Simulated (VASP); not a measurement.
Crystal: Cu3Pt.

```
Cu Pt
1.0
     3.71000    0.00000    0.00000
     0.00000    3.71000    0.00000
     0.00000    0.00000    3.71000
Cu Pt
3 1
Direct
  0.00000 0.50000 0.50000
  0.50000 0.00000 0.50000
  0.50000 0.50000 0.00000
  0.00000 0.00000 0.00000
```

- Program: VASP 6.6.1
- Task: relaxation of volume and atoms at fixed shape
- Functional: r2SCAN
- Potentials or basis: VASP PAW PBE potentials, release 64 (Cu, Pt)
- Cutoff: 660 eV
- k mesh: 4 × 4 × 4
- Occupations: gaussian, width 0.2 eV
- Spin: no spin polarisation

At the start: pressure -4.0 GPa; volume 12.77 Å³/atom.

Task: Where does the relaxation end?

Result: Over 3 steps the energy falls by 3.6 meV/atom and the volume is 12.49 Å³/atom (-2.2 %); space group Pm-3m (No. 221, to 0.1 Å) before and after.

The path:
```tsv
step	energy change (eV)	largest force (eV/Å)	pressure (GPa)	volume (Å³)
1	0.0000	0.0000	-4.03	51.06
2	0.0043	0.0000	5.00	48.73
3	-0.0143	0.0000	-0.08	49.95
```

Final structure:
```
Cu Pt
1.0
     3.68292    0.00000    0.00000
     0.00000    3.68292    0.00000
     0.00000    0.00000    3.68292
Cu Pt
3 1
Direct
  0.00000 0.50000 0.50000
  0.50000 0.00000 0.50000
  0.50000 0.50000 0.00000
  0.00000 0.00000 0.00000
```

Caveat: the k points lie up to 0.43 Å⁻¹ apart in the final cell, too coarse for converged energies and pressures of a metal; the PAW data sets were made with another functional, which shifts forces and pressure a little.

Cost: the r2SCAN cell relaxation behind this (4 atoms in its input) took 4.5 min (wall time) on one MPI rank of AMD EPYC (Zen 3). Launch command: `mpirun -np 1 vasp_std > vasp.out`. The host was shared with other jobs.
